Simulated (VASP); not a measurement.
A run of VASP 6.6.1:

Contents of INCAR:

```
PREC     = Accurate       # precision mode
ENCUT    = 520            # plane-wave cutoff, eV
EDIFF    = 1E-6           # SCF threshold, eV
ISMEAR   = -1             # smearing method
SIGMA    = 0.01           # smearing width, eV
LREAL    = Auto         
LASPH    = True           # aspherical terms in the spheres
NELM     = 120            # most SCF steps
ALGO     = Normal         # electronic algorithm
ISIF     = 2              # what is computed and relaxed
LWAVE    = False          # write WAVECAR
LCHARG   = False          # write CHGCAR
GGA      = PE             # functional
NBANDS   = 82             # bands
GGA_COMPAT= False
```

The input KPOINTS:

```
Automatic mesh
0
Gamma
  1 1 1
```

The input POSCAR:

```
Mg16O15
1.0
   -4.2543812300      4.2543812300      4.2543812300
    4.2543812300     -4.2543812300      4.2543812300
    4.2543812300      4.2543812300     -4.2543812300
Mg O
16 15
Direct
   -0.0000349052      0.0003193179      0.0000822681
    0.0001036578      0.2504857798      0.7502489381
    0.0000414866      0.5003435012      0.5001306618
    0.0000800351      0.7503927898      0.2501227423
    0.2501300289      0.0004528273      0.7502698577
    0.2463325319      0.2465404352      0.5002035278
    0.2460794986      0.5002769815      0.2461556554
    0.2501471877      0.7504220537      0.0002881735
    0.5001238453      0.0003942994      0.5002920248
    0.4999957420      0.2466077776      0.2464499403
    0.5001734412      0.5003557239      0.0001719404
    0.4999703564      0.7543671633      0.7542734951
    0.7501678452      0.0004803284      0.2502273403
    0.7500667729      0.2503285301      0.0002465693
    0.7539245607      0.5002441918      0.7540713506
    0.7542476394      0.7544360335      0.5000716638
    0.0001141177      0.0004062871      0.5000936411
    0.0005557800      0.2506037758      0.2503418106
   -0.0000622887      0.5002867362      0.0001044805
   -0.0006151306      0.7500741771      0.7498160902
    0.2502676517      0.0008598195      0.2503870580
    0.2502946827      0.2506418542      0.0007587472
    0.2502739981      0.5003117692      0.7497736633
    0.2503026745      0.7499448986      0.5001308968
    0.5000278266      0.0003988829      0.0002444539
    0.5001068040      0.2505091675      0.7499404326
    0.5001485257      0.7500020162      0.2505711036
    0.7497292385     -0.0004369613      0.7498375974
    0.7497267705      0.2505834438      0.5001867216
    0.7496550797      0.5003516105      0.2504502870
    0.7495872672      0.7500050718     -0.0005179367
```

Potentials or basis: VASP PAW PBE potentials, release 64 (Mg, O).

Command:

```bash
$ cat potpaw_PBE.64/Mg/POTCAR potpaw_PBE.64/O/POTCAR > POTCAR
$ mpirun -np 1 vasp_gam > vasp.out
```

Hardware: 1 thread of Intel(R) Xeon(R) Platinum 8488C (Sapphire Rapids) (shared host).

Q: Estimate the wall time of this run.

A: It took 63 s on 1 thread of Intel(R) Xeon(R) Platinum 8488C (Sapphire Rapids) (shared host), peak memory 0.39 GiB. Counts: scf iterations 16, k points 1.
